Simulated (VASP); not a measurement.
Si:

```
Si
1.0
     3.83213    0.00000    0.00000
    -1.91606    3.31872    0.00000
     0.00000    0.00000    6.27780
Si
4
Direct
  0.33333 0.66667 0.99995
  0.66667 0.33333 0.49995
  0.33333 0.66667 0.37505
  0.66667 0.33333 0.87505
```

This cell differs from its parent crystal: uniaxial z strain -1.0%.

Base run:

| Property | Result |
| --- | --- |
| Program | VASP 6.6.1 |
| Functional | r2SCAN |
| Potentials or basis | VASP PAW PBE potentials, release 64 (Si) |
| Cutoff | 440 eV |
| k mesh | 6 × 6 × 4 |
| Occupations | gaussian, width 0.01 eV |
| Spin | no spin polarisation |

Its results: band gap on the k mesh 0.57 eV (least direct gap 1.30 eV).

The run is repeated on the same cell with these changes: functional from r2SCAN to HSE06; cutoff from 440 eV to 520 eV; further incar settings from ALGO = Normal; EDIFF = 1e-08 to ALGO = Normal; EDIFF = 1e-07; NBANDS = 16. What comes out?

Band gap on the k mesh 0.93 eV (least direct gap 1.63 eV).

Caveats: the gap is small at this level, which inflates the dielectric constant (at least some runs).

A k mesh can miss the band edges.

Time and hardware: of two timed runs behind this (inputs of 4 atoms), the shorter took 36 min of wall time and the longer 2 h, on one MPI rank of virtual AMD Turin. For example: HSE06 single point, 2 h. Launch command: `mpirun -np 1 vasp_std > vasp.out`. The hosts were shared, so the times are rough.
